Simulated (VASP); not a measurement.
# CrGe3 (P6/mmm) in VASP: a series of runs, part 2 of 2

VASP 6.6.1.

## (3) Single point, PBE, collinear spin, ferromagnetic start

This run uses another cell than the first one, of 19.44 Å³/atom.

Contents of INCAR:

```
ALGO     = Normal         # electronic algorithm
EDIFF    = 1E-6           # SCF threshold, eV
ENCUT    = 520            # plane-wave cutoff, eV
GGA      = PE             # functional
ISIF     = 2              # what is computed and relaxed
ISMEAR   = 0              # smearing method
ISPIN    = 2              # spin polarisation
LASPH    = True           # aspherical terms in the spheres
LCHARG   = False          # write CHGCAR
LMAXMIX  = 4              # l up to which the mixer works
LORBIT   = 11             # projections on sites
LREAL    = False          # projectors in reciprocal space
LWAVE    = False          # write WAVECAR
MAGMOM   = 3 0 0 0        # initial moments
NBANDS   = 39             # bands
NELM     = 150            # most SCF steps
PREC     = Accurate       # precision mode
SIGMA    = 0.1            # smearing width, eV
```

Contents of KPOINTS:

```
k-points
0
Gamma
  6 6 4
```

Contents of POSCAR:

```
CrGe3
1.0
    4.3389496400      0.0000000000      0.0000000000
   -2.1694748200      3.7576406200      0.0000000000
    0.0000000000      0.0000000000      4.7690384000
Cr Ge
1 3
Direct
    0.0000000000      0.0000000000      0.5000000000
    0.5000000000      0.0000000000      0.5000000000
    0.0000000000      0.5000000000      0.5000000000
    0.5000000000      0.5000000000      0.5000000000
```

Potentials or basis: VASP PAW PBE potentials, release 64 (Cr_pv, Ge_d).

The run is started by

```sh
cat potpaw_PBE.64/Cr_pv/POTCAR potpaw_PBE.64/Ge_d/POTCAR > POTCAR
mpirun -np 1 vasp_std > vasp.out
```

OUTCAR:

```text
EDIFF = 1E-6
   ENCUT = 520
   GGA = PE
   ISIF = 2
   ISMEAR = 0
   ISPIN = 2
   LASPH = True
   LORBIT = 11
   LREAL = False
   NELM = 150
   PREC = Accurate

 ion  position               nearest neighbor table
   1  0.000  0.000  0.500-   2 2.17   2 2.17   4 2.17   3 2.17   3 2.17   4 2.17
   2  0.500  0.000  0.500-   1 2.17   1 2.17   4 2.17   4 2.17   3 2.17   3 2.17
   3  0.000  0.500  0.500-   4 2.17   4 2.17   1 2.17   1 2.17   2 2.17   2 2.17
   4  0.500  0.500  0.500-   3 2.17   3 2.17   1 2.17   2 2.17   2 2.17   1 2.17
[... 1987 lines left out ...]
  energy-cutoff  :      520.00
  volume of cell :       77.76
      direct lattice vectors                 reciprocal lattice vectors
     4.338949640  0.000000000  0.000000000     0.230470525  0.133062219  0.000000000
    -2.169474820  3.757640620  0.000000000     0.000000000  0.266124438  0.000000000
     0.000000000  0.000000000  4.769038400     0.000000000  0.000000000  0.209685877

 POSITION                                       TOTAL-FORCE (eV/Angst)
 -----------------------------------------------------------------------------------
      0.00000      0.00000      2.38452         0.000000      0.000000      0.000000
      2.16947      0.00000      2.38452         0.000000      0.000000      0.000000
     -1.08474      1.87882      2.38452        -0.000000      0.000000      0.000000
      1.08474      1.87882      2.38452        -0.000000      0.000000      0.000000
 -----------------------------------------------------------------------------------
    total drift:                                0.000000      0.000000     -0.000000

  FREE ENERGIE OF THE ION-ELECTRON SYSTEM (eV)
  ---------------------------------------------------
  free  energy   TOTEN  =       -13.6859220771 eV

  energy  without entropy=      -13.6677202126  energy(sigma->0) =      -13.67682114

 total charge

# of ion       s       p       d       tot
------------------------------------------
    1        0.358   6.481   4.877  11.716
    2        1.184   1.716  10.249  13.149
    3        1.184   1.716  10.249  13.149
    4        1.184   1.716  10.249  13.149
--------------------------------------------------
tot          3.910  11.629  35.624  51.163

 magnetization (x)

# of ion       s       p       d       tot
------------------------------------------
    1        0.038   0.019   1.137   1.194
    2       -0.007  -0.010   0.011  -0.005
    3       -0.007  -0.010   0.011  -0.005
    4       -0.007  -0.010   0.011  -0.005
--------------------------------------------------
tot          0.017  -0.011   1.172   1.178
```

Run time: 63 s. Hardware: 1 thread of Intel Xeon 6975P-C (Granite Rapids), shared host; peak memory 0.26 GiB.

Results:

```
Free energy                                           : -13.6859 eV
Pressure                                              : 64.7 GPa
Net moment                                            : 1.37 μB per cell
Site moments                                          : Cr +1.19; Ge -0.01 μB
Valence electrons inside the program's atomic spheres : Cr 11.72; Ge 13.15
```

Caveat: the stress differs along the axes, from -1 to 98 GPa; an empty level that is flat over the whole mesh can mark a ghost state of the potentials, or a narrow d or f band.
